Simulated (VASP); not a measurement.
Wanted: the native input for a VASP 6.6.1 run.

```yaml
Task: single point
Functional: LDA
Potentials_or_basis: VASP PAW LDA potentials, release 64 (Hf_pv, N)
Cutoff: 520 eV
k_mesh: 16 × 16 × 16
Occupations: gaussian, width 0.15 eV
Spin: no spin polarisation
Dipole_correction: no
Further_INCAR_settings: ALGO = Normal; EDIFF = 1e-06; NBANDS = 14
```

The structure of HfN lies in POSCAR:

```
HfN
1.0
    0.0000000000      2.3934514500      2.4548220000
    2.5161925500      0.0000000000      2.4548220000
    2.5161925500      2.3934514500      0.0000000000
Hf N
1 1
Direct
    0.0000000000      0.0000000000      0.0000000000
    0.7500000000      0.7500000000      0.7500000000
```

This cell differs from its parent crystal: strain +0.0250 x Voigt [1, -1, 0, 0, 0, 0].

One way to write it, as run:

INCAR

```
ALGO = Normal
EDIFF = 1E-6
ENCUT = 520
ISIF = 2
ISMEAR = 0
LASPH = T
LCHARG = T
LELF = T
LREAL = F
LVHAR = T
LWAVE = F
NBANDS = 14
NELM = 100
PREC = Accurate
SIGMA = 0.15
```

KPOINTS

```
k-points
0
Gamma
  16 16 16
```

Potentials or basis: VASP PAW LDA potentials, release 64 (Hf_pv, N).

Command:

```sh
$ cat potpaw_LDA.64/Hf_pv/POTCAR potpaw_LDA.64/N/POTCAR > POTCAR
$ mpirun -np 1 vasp_std > vasp.out
```

It gave:

```
Pressure               : -9.9 GPa
Band gap on the k mesh : zero (an odd number of electrons rules out a gap without spin polarisation)
```

Caveat: the cell differs from its parent crystal (strain +0.0250 x Voigt [1, -1, 0, 0, 0, 0]); the stress differs along the axes, from -14 to -6 GPa; spin-orbit coupling is left out, which moves the levels of the heavy elements; an odd number of electrons without spin polarisation forces a metal; a magnetic or distorted state may lie lower.

It took 5 min on 1 thread of Intel(R) Xeon(R) Platinum 8375C CPU @ 2.90GHz (Ice Lake), on a shared host, peak memory 0.37 GiB.
